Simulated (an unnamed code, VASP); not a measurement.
Two plane-wave programs on MgSe

File INCAR:

```
SYSTEM = MgSe
PREC     = Accurate       ! precision mode
ENCUT    = 600            ! plane-wave cutoff, eV
EDIFF    = 1E-6           ! SCF threshold, eV
ISMEAR   = 0              ! smearing method
SIGMA    = 0.1            ! smearing width, eV
LREAL    = .FALSE.        ! projectors in reciprocal space
LASPH    = .TRUE.         ! aspherical terms in the spheres
NELM     = 120            ! most SCF steps
ALGO     = Normal         ! electronic algorithm
ISIF     = 2              ! what is computed and relaxed
LWAVE    = .FALSE.        ! write WAVECAR
LCHARG   = .FALSE.        ! write CHGCAR
GGA      = PE             ! functional
IVDW     = 13             ! dispersion correction
NBANDS   = 11             ! bands
GGA_COMPAT= .FALSE.
```

The input KPOINTS:

```
Automatic mesh
0
G
  4 4 4
  0 0 0
```

Contents of POSCAR:

```
MgSe
1.0
    0.0000000000      2.9689276942      2.9689276942
    2.9689276942      0.0000000000      2.9689276942
    2.9689276942      2.9689276942      0.0000000000
Mg Se
1 1
Direct
    0.0000000000      0.0000000000      0.0000000000
    0.2500000000      0.2500000000      0.2500000000
```

Input for the unnamed code:

```yaml
crystal:
  lattice:
    - [0.0, 2.9689276942, 2.9689276942]
    - [2.9689276942, 0.0, 2.9689276942]
    - [2.9689276942, 2.9689276942, 0.0]
  atoms:
    - { symbol: Mg, position: [0.0, 0.0, 0.0] }
    - { symbol: Se, position: [0.25, 0.25, 0.25] }
basis:
  ecutwfc: 420
  precision: f64
kpoints:
  mp_grid: { grid: [4, 4, 4] }
hamiltonian:
  xc: pbe
  dispersion: d4
scf:
  occupations: { method: gaussian, width: 0.1 }
output:
  forces: true
  stress: true
  eigenvalues: true
```

Alike in both runs: task single point; functional PBE; dispersion D4; k mesh 4 × 4 × 4; occupations gaussian, width 0.1 eV; no spin polarisation.

|  | VASP | unnamed code |
| --- | --- | --- |
| version | VASP 6.6.1 | unnamed code |
| potentials or method | VASP PAW PBE potentials, release 64 (Mg, Se), cutoff 600 eV | scalar-relativistic, plane waves, PAW |
| valence electrons in the cell | 8 | 26 |

|  | VASP | unnamed code | unnamed code less VASP |
| --- | --- | --- | --- |
| gap on the k mesh at the Fermi level (eV) | 2.65 | 2.66 | +0.007 |
| least direct gap on the mesh (eV) | 2.65 | 2.66 | +0.007 |
| pressure (GPa) | -0.2 | -0.1 | +0.04 |

VASP's potentials hold 8 valence electrons a cell and the unnamed code's 26, so a difference there can come from the potentials and not from the codes.

The k mesh is coarse, so the values compare programs but aren't converged.

How long it took:

|  | unnamed code | VASP |
| --- | --- | --- |
| wall time | 3.2 s | not given |
| run on | 1 thread | 1 core |
| processor | not recorded | AMD EPYC 7R13 (Zen 3) |
| launch command | `dft run input.yaml --threads 1 --pin off --max-ram 1331MiB --backend cpu --events-out ev --progress --plain --runs-dir out` | `mpirun -np 1 vasp_std > vasp.out` |

Each run was timed once on a shared host, so it is rough. A run may also have computed things that aren't shown. The unnamed code was a development build.
